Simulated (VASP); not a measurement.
# Ni (Fm-3m) in VASP: further runs, part 2 of 2

VASP 6.6.1. Earlier steps stand in the parts before.

**3. Single point, PBE, collinear spin, antiferromagnetic start**

Input file INCAR:

```
SYSTEM = Ni
PREC     = Accurate       ! precision mode
ENCUT    = 520            ! plane-wave cutoff, eV
EDIFF    = 1E-7           ! SCF threshold, eV
ISMEAR   = 0              ! smearing method
SIGMA    = 0.05           ! smearing width, eV
LREAL    = .FALSE.        ! projectors in reciprocal space
LASPH    = .TRUE.         ! aspherical terms in the spheres
NELM     = 150            ! most SCF steps
ALGO     = Normal         ! electronic algorithm
ISIF     = 2              ! what is computed and relaxed
LWAVE    = .FALSE.        ! write WAVECAR
LCHARG   = .FALSE.        ! write CHGCAR
ISPIN    = 2              ! spin polarisation
MAGMOM   = 0.8 -0.8       ! initial moments
LORBIT   = 11             ! projections on sites
LMAXMIX  = 4              ! l up to which the mixer works
GGA      = PE             ! functional
NBANDS   = 21             ! bands
```

Input file KPOINTS:

```
Automatic mesh
0
G
  14 14 10
  0 0 0
```

Input file POSCAR:

```
Ni
1.0
    0.0000000000      1.7593096176     -1.7593096176
    0.0000000000      1.7593096176      1.7593096176
    3.5186192352      0.0000000000      0.0000000000
Ni
2
Direct
    0.0000000000      0.0000000000      0.0000000000
    0.5000000000      0.5000000000      0.5000000000
```

Potentials or basis: VASP PAW PBE potentials, release 64 (Ni).

Command:

```sh
> cat potpaw_PBE.64/Ni/POTCAR > POTCAR
> mpirun -np 1 vasp_std > vasp.out
```

OUTCAR:

```text
SYSTEM = Ni
   PREC = Accurate
   ENCUT = 520
   EDIFF = 1E-7
   ISMEAR = 0
   LREAL = .FALSE.
   LASPH = .TRUE.
   NELM = 150
   ISIF = 2
   ISPIN = 2
   LORBIT = 11
   GGA = PE

 ion  position               nearest neighbor table
   1  0.000  0.000  0.000-   2 2.49   2 2.49   2 2.49   2 2.49   2 2.49   2 2.49   2 2.49   2 2.49

   2  0.500  0.500  0.500-   1 2.49   1 2.49   1 2.49   1 2.49   1 2.49   1 2.49   1 2.49   1 2.49

  LATTYP: Found a simple tetragonal cell.
 ALAT       =     2.4880395216
 C/A-ratio  =     1.4142135624

  Lattice vectors:

 A1 = (   0.0000000000,   1.7593096176,  -1.7593096176)
 A2 = (   0.0000000000,   1.7593096176,   1.7593096176)
 A3 = (   3.5186192352,   0.0000000000,   0.0000000000)

Analysis of symmetry for initial positions (statically):
=====================================================================
 Subroutine PRICEL returns following result:

  LATTYP: Found a face centered cubic cell.
 ALAT       =     3.5186192352
[... 12 lines left out ...]
 Subroutine GETGRP returns: Found 16 space group operations
 (whereof 16 operations were pure point group operations)
 out of a pool of 16 trial point group operations.

The static configuration has the point symmetry D_4h.

Analysis of symmetry for dynamics (positions and initial velocities):
=====================================================================
 Subroutine PRICEL returns following result:

  LATTYP: Found a face centered cubic cell.
 ALAT       =     3.5186192352
[... 12 lines left out ...]
 Subroutine GETGRP returns: Found 16 space group operations
 (whereof 16 operations were pure point group operations)
 out of a pool of 16 trial point group operations.

The dynamic configuration has the point symmetry D_4h.

Analysis of structural, dynamic, and magnetic symmetry:
=====================================================================
 Subroutine PRICEL returns following result:

  LATTYP: Found a face centered cubic cell.
 ALAT       =     3.5186192352
[... 12 lines left out ...]
 Subroutine GETGRP returns: Found 16 space group operations
 (whereof 16 operations were pure point group operations)
 out of a pool of 16 trial point group operations.

The overall configuration has the point symmetry D_4h.

 Subroutine INISYM returns: Found 16 space group operations
 (whereof 16 operations are pure point group operations),
 and found     2 'primitive' translations

----------------------------------------------------------------------------------------

                                     Primitive cell

  volume of cell :      10.8907

  direct lattice vectors                    reciprocal lattice vectors
    -1.759309618 -1.759309618  0.000000000    -0.284202391 -0.284202391  0.284202391
    -1.759309618  0.000000000 -1.759309618    -0.284202391  0.284202391 -0.284202391
     0.000000000 -1.759309618 -1.759309618     0.284202391 -0.284202391 -0.284202391

  length of vectors
     2.488039522  2.488039522  2.488039522     0.492252981  0.492252981  0.492252981

  position of ions in fractional coordinates (direct lattice)
     0.000000000  0.000000000  0.000000000

  ion indices of the primitive-cell ions
   primitive index   ion index
                 1           1

[... 63 lines left out ...]
   ISTART =      0    job   : 0-new  1-cont  2-samecut
   ICHARG =      2    charge: 1-file 2-atom 10-const
   ISPIN  =      2    spin polarized calculation?
   LNONCOLLINEAR =      F non collinear calculations
   LSORBIT =      F    spin-orbit coupling
   LASPH  =      T    aspherical Exc in radial PAW
   ENCUT  =  520.0 eV  38.22 Ry    6.18 a.u.   4.63  4.63  6.54*2*pi/ulx,y,z
   NELM   =    150;   NELMIN=  2; NELMDL= -5     # of ELM steps
   EDIFF  = 0.1E-06   stopping-criterion for ELM
   LREAL  =      F    real-space projection
   EDIFFG = 0.1E-05   stopping-criterion for IOM
   NSW    =      0    number of steps for IOM
   IBRION =     -1    ionic relax: 0-MD 1-quasi-New 2-CG
   NFREE  =      0    steps in history (QN), initial steepest desc. (CG)
   ISIF   =      2    stress and relaxation
   ISYM   =      2    0-nonsym 1-usesym 2-fastsym
   POTIM  = 0.5000    time-step for ionic-motion
   TEBEG  =    0.0;   TEEND  =   0.0 temperature during run
   PSTRESS=    0.0 pullay stress
   NELECT =      20.0000    total number of electrons
   NUPDOWN=      -1.0000    fix difference up-down
   EMIN   =  10.00;   EMAX   =-10.00  energy-range for DOS
   EFERMI =   0.00;   METHOD = LEGACY
   ISMEAR =     0;   SIGMA  =   0.05  broadening in eV -4-tet -1-fermi 0-gaus
   EFERMI_NEDOS =   21; number of points for ismear=-14 and -15
   IALGO  =     38    algorithm
   IMIX   =      4    mixing-type and parameters
     AMIX     =   0.40;   BMIX     =  1.00
     AMIX_MAG =   1.60;   BMIX_MAG =  1.00
  volume/ion in A,a.u.               =      10.89        73.49
  Fermi-wavevector in a.u.,A,eV,Ry     =   1.591192  3.006917 34.448477  2.531892
  Thomas-Fermi vector in A             =   2.689770
   LORBIT       =     11    0 simple, 1 ext, 2 COOP (PROOUT), +10 PAW based schemes
   GGA     = PE    functional components
   LHFCALC =     F    Hartree Fock is set to
   AEXX    =    0.0000 exact exchange contribution
   IVDW    =     0    specifies the selected vdW correction
   LEPSILON=     F    determine dielectric tensor
   LRPA    =     F    only Hartree local field effects (RPA)
 spin polarized calculation
 Gauss-broadening in eV      SIGMA  =   0.05
  energy-cutoff  :      520.00
  volume of cell :       21.78
 maximum number of plane-waves:       606
 NGX is ok and might be reduce to    20

 number of electron      19.9999989 magnetization      -0.0000000

 number of electron      19.9999989 magnetization       0.0000000

 Free energy of the ion-electron system (eV)
  ---------------------------------------------------
  ext. energy  EPLUGINS =         0.00000000
  ---------------------------------------------------
  free energy    TOTEN  =       -10.83174917 eV

  energy without entropy =      -10.82312080  energy(sigma->0) =      -10.82743499

 E-fermi :   9.1654     XC(G=0): -13.2481

 val. band max:        9.1643733359   @ k =   0.3571   0.0714   0.0000
 cond. band min:       9.1671094410   @ k =   0.1429   0.0000   0.3000
 fundamental gap:      0.0027361051
 Fermi energy:         9.1654310796

 spin component 1

 k-point     1 :       0.0000    0.0000    0.0000
  band No.  band energies     occupation
      1       0.3413      1.00000
      2       4.9046      1.00000
      3       5.4815      1.00000
      4       7.3213      1.00000
      5       7.3213      1.00000
      6       7.3460      1.00000
[... 565 lines left out ...]
     20      35.5770      0.00000
     21      37.9572      0.00000

 [... further k-points ...]

 spin component 2

 k-point     1 :       0.0000    0.0000    0.0000
  band No.  band energies     occupation
      1       0.3413      1.00000
      2       4.9046      1.00000
      3       5.4815      1.00000
      4       7.3213      1.00000
      5       7.3213      1.00000
      6       7.3460      1.00000
[... 565 lines left out ...]
     20      35.5770      0.00000
     21      37.9572      0.00000

 [... further k-points ...]

------------------------ aborting loop because EDIFF is reached ----------------------------------------

  FORCE on cell =-STRESS in cart. coord.  units (eV):
  Direction    XX          YY          ZZ          XY          YZ          ZX
  --------------------------------------------------------------------------------------
  -------------------------------------------------------------------------------------
  Total       -0.1973760     -0.1149819     -0.1149819      0.0000000      0.0000000      0.0000000
  in kB      -14.5183760     -8.4577224     -8.4577224      0.0000000      0.0000000      0.0000000
  external PRESSURE =     -10.4779403 kB  Pullay stress =       0.0000000 kB

 VOLUME and BASIS-vectors are now :
 -----------------------------------------------------------------------------
  energy-cutoff  :      520.00
  volume of cell :       21.78
      direct lattice vectors                 reciprocal lattice vectors
     0.000000000  1.759309618 -1.759309618     0.000000000  0.284202391 -0.284202391
     0.000000000  1.759309618  1.759309618     0.000000000  0.284202391  0.284202391
     3.518619235  0.000000000  0.000000000     0.284202391  0.000000000  0.000000000

 POSITION                                       TOTAL-FORCE (eV/Angst)
 -----------------------------------------------------------------------------------
      0.00000      0.00000      0.00000         0.000000     -0.000000      0.000000
      1.75931      1.75931      0.00000        -0.000000      0.000000     -0.000000
 -----------------------------------------------------------------------------------
    total drift:                                0.000000      0.000000      0.000000

  FREE ENERGIE OF THE ION-ELECTRON SYSTEM (eV)
  ---------------------------------------------------
  free  energy   TOTEN  =       -10.8317491677 eV

  energy  without entropy=      -10.8231208046  energy(sigma->0) =      -10.82743499

 total charge

# of ion       s       p       d       tot
------------------------------------------
    1        0.494   0.492   8.324   9.310
    2        0.494   0.492   8.324   9.310
--------------------------------------------------
tot          0.988   0.985  16.648  18.620

 magnetization (x)

# of ion       s       p       d       tot
------------------------------------------
    1        0.000   0.002   0.197   0.199
    2       -0.000  -0.002  -0.197  -0.199
--------------------------------------------------
tot          0.000   0.000   0.000   0.000
```

Run time: 100 s. Hardware: 1 thread of Intel Xeon 6975P-C (Granite Rapids), shared host; peak memory 0.24 GiB.

Results:

```yaml
Free_energy: -10.8317 eV
Pressure: -1.0 GPa
Band_gap_on_the_k_mesh: zero (filled and empty bands overlap)
Net_moment: 0.00 μB per cell
Site_moments: Ni +0.20, -0.20 μB
Valence_electrons_inside_the_program's_atomic_spheres: Ni 9.31
```

Stress tensor (GPa, compression positive):
```
-1.45  0.00  0.00
 0.00 -0.85  0.00
 0.00  0.00 -0.85
```

**4. Single point, PBE, collinear spin, ferromagnetic start**

Input file INCAR:

```
  PREC = Accurate
  ENCUT = 520
  EDIFF = 1E-6
  ISMEAR = 0
  SIGMA = 0.05
  LREAL = F
  LASPH = T
  NELM = 150
  ALGO = Normal
  ISIF = 2
  LWAVE = F
  LCHARG = T
  ISPIN = 2
  MAGMOM = 0.8 0.8
  LORBIT = 11
  LMAXMIX = 4
  GGA = PE
  LELF = T
  LVHAR = T
  NBANDS = 21
```

Input file KPOINTS:

```
regular mesh
0
Gamma
  16 16 16
```

Input file POSCAR:

```
Ni
1.0
   -1.7593096176     -1.7593096176      3.5186192352
   -3.5186192352     -1.7593096176      1.7593096176
   -1.7593096176     -3.5186192352      1.7593096176
Ni
2
Direct
    0.0000000000      0.0000000000      0.0000000000
    0.5000000000      0.5000000000      0.5000000000
```

Potentials or basis: VASP PAW PBE potentials, release 64 (Ni).

Command:

```sh
> cat potpaw_PBE.64/Ni/POTCAR > POTCAR
> mpirun -np 1 vasp_std > vasp.out
```

OUTCAR:

```text
PREC = Accurate
   ENCUT = 520
   EDIFF = 1E-6
   ISMEAR = 0
   LREAL = F
   LASPH = T
   NELM = 150
   ISIF = 2
   ISPIN = 2
   LORBIT = 11
   GGA = PE

 ion  position               nearest neighbor table
   1  0.000  0.000  0.000-   2 2.49   2 2.49   2 2.49   2 2.49   2 2.49   2 2.49
   2  0.500  0.500  0.500-   1 2.49   1 2.49   1 2.49   1 2.49   1 2.49   1 2.49

  LATTYP: Found a trigonal (rhomboedric) cell.
 ALAT       =     4.3094108627
 COS(alpha) =     0.8333333333

  Lattice vectors:

 A1 = (  -1.7593096176,  -1.7593096176,   3.5186192352)
 A2 = (  -3.5186192352,  -1.7593096176,   1.7593096176)
 A3 = (  -1.7593096176,  -3.5186192352,   1.7593096176)

Analysis of symmetry for initial positions (statically):
=====================================================================
 Subroutine PRICEL returns following result:

  LATTYP: Found a face centered cubic cell.
 ALAT       =     3.5186192352
[... 803 lines left out ...]
      3       7.5566      1.00000
      4       7.5566      1.00000
      5       7.6784      1.00000
      6       7.6784      1.00000
[... 565 lines left out ...]
     20      37.4871      0.00000
     21      38.4704      0.00000

 [... further k-points ...]

------------------------ aborting loop because EDIFF is reached ----------------------------------------

  FORCE on cell =-STRESS in cart. coord.  units (eV):
  Direction    XX          YY          ZZ          XY          YZ          ZX
  --------------------------------------------------------------------------------------
  -------------------------------------------------------------------------------------
  Total       -0.0424045     -0.0424045     -0.0424045      0.0129673     -0.0129673     -0.0129673
  in kB       -3.1191429     -3.1191429     -3.1191429      0.9538349     -0.9538349     -0.9538349
  external PRESSURE =      -3.1191429 kB  Pullay stress =       0.0000000 kB

 VOLUME and BASIS-vectors are now :
 -----------------------------------------------------------------------------
  energy-cutoff  :      520.00
  volume of cell :       21.78
      direct lattice vectors                 reciprocal lattice vectors
    -1.759309618 -1.759309618  3.518619235     0.142101196  0.142101196  0.426303587
    -3.518619235 -1.759309618  1.759309618    -0.426303587  0.142101196 -0.142101196
    -1.759309618 -3.518619235  1.759309618     0.142101196 -0.426303587 -0.142101196

 POSITION                                       TOTAL-FORCE (eV/Angst)
 -----------------------------------------------------------------------------------
      0.00000      0.00000      0.00000         0.000000      0.000000      0.000000
     -3.51862     -3.51862      3.51862        -0.000000     -0.000000     -0.000000
 -----------------------------------------------------------------------------------
    total drift:                               -0.000000      0.000000     -0.000000

  FREE ENERGIE OF THE ION-ELECTRON SYSTEM (eV)
  ---------------------------------------------------
  free  energy   TOTEN  =       -10.9432427870 eV

  energy  without entropy=      -10.9391171682  energy(sigma->0) =      -10.94117998

 total charge

# of ion       s       p       d       tot
------------------------------------------
    1        0.497   0.497   8.315   9.308
    2        0.497   0.497   8.315   9.308
--------------------------------------------------
tot          0.993   0.993  16.630  18.616

 magnetization (x)

# of ion       s       p       d       tot
------------------------------------------
    1       -0.007  -0.025   0.655   0.623
    2       -0.007  -0.025   0.655   0.623
--------------------------------------------------
tot         -0.013  -0.050   1.309   1.246
```

OSZICAR:

```text
N       E                     dE             d eps       ncg     rms          rms(c)
DAV:   1     0.970295700532E+02    0.97030E+02   -0.85304E+03 38062   0.130E+03
DAV:   2    -0.710793358622E+01   -0.10414E+03   -0.95965E+02 35868   0.234E+02
DAV:   3    -0.129189320386E+02   -0.58110E+01   -0.55911E+01 40170   0.635E+01
DAV:   4    -0.129966097687E+02   -0.77678E-01   -0.77605E-01 39754   0.685E+00
DAV:   5    -0.129989721486E+02   -0.23624E-02   -0.23622E-02 40056   0.119E+00    0.140E+01
DAV:   6    -0.116246288100E+02    0.13743E+01   -0.77745E+00 41583   0.577E+01    0.863E+00
DAV:   7    -0.109783935533E+02    0.64624E+00   -0.15816E+00 41152   0.234E+01    0.266E+00
DAV:   8    -0.109494228960E+02    0.28971E-01   -0.12979E-02 49859   0.137E+00    0.133E+00
DAV:   9    -0.109445189003E+02    0.49040E-02   -0.62812E-04 54258   0.332E-01    0.385E-01
DAV:  10    -0.109432672934E+02    0.12516E-02   -0.11147E-04 54332   0.203E-01    0.452E-02
DAV:  11    -0.109432444496E+02    0.22844E-04   -0.34178E-05 44496   0.684E-02    0.264E-02
DAV:  12    -0.109432423773E+02    0.20723E-05   -0.25792E-06 41196   0.244E-02    0.183E-02
DAV:  13    -0.109432427870E+02   -0.40967E-06   -0.14310E-06 29890   0.114E-02
   1 F= -.10943243E+02 E0= -.10941180E+02  d E =-.412562E-02  mag=     1.2219
```

stdout:

```text
POSCAR found type information on POSCAR Ni
 POSCAR found :  1 types and       2 ions
 scaLAPACK will be used
 LDA part: xc-table for (Slater+PW92), standard interpolation
 POSCAR, INCAR and KPOINTS ok, starting setup
 FFT: planning ... GRIDC
 FFT: planning ... GRID_SOFT
 FFT: planning ... GRID
 WAVECAR not read
 entering main loop
```

It took 5.3 min on 1 thread of Intel Xeon 6975P-C (Granite Rapids), shared host; peak memory 0.4 GiB.

The run converged, but its numbers aren't listed here, since they failed a check.

Caveat: the result breaks the symmetry of the cell.
